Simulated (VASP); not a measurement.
Input of a VASP 6.6.1 run:

The input INCAR:

```
PREC = Accurate ; ENCUT = 600
EDIFF = 1E-6 ; ISMEAR = 0
SIGMA = 0.05 ; LREAL = False
LASPH = True ; NELM = 120
ALGO = Normal ; ISIF = 2
LWAVE = False ; LCHARG = True
GGA = PE ; LELF = True
LVHAR = True ; ISYM = 0
NBANDS = 21 ; GGA_COMPAT = False
```

File KPOINTS:

```
regular mesh
0
Gamma
  10 10 10
```

The input POSCAR:

```
PbF2
1.0
    2.1210841894      1.2246085277      3.4660246807
   -2.1210841894      1.2246085277      3.4660246807
    0.0000000000     -2.4492170554      3.4660246807
Pb F
1 2
Direct
    0.0000000000      0.0000000000      0.0000000000
    0.2499510902      0.2499510902      0.2499510902
    0.7500489098      0.7500489098      0.7500489098
```

Potentials or basis: VASP PAW PBE potentials, release 64 (Pb_d, F).

The run is started by

```sh
$ cat potpaw_PBE.64/Pb_d/POTCAR potpaw_PBE.64/F/POTCAR > POTCAR
$ mpirun -np 1 vasp_std > vasp.out
```

**Question.** Predict the band gap on the k mesh.

**Answer.** 4.43 eV (least direct gap 4.56 eV).

**Question.** Estimate the pressure.

**Answer.** -0.2 GPa.

Caveat: spin-orbit coupling is left out, which moves the levels of the heavy elements. A k mesh can miss the band edges.

Timing: the PBE single point behind this (3 atoms in its input) took 18 min on one MPI rank of Intel Xeon 8259CL. The host was shared with other jobs.
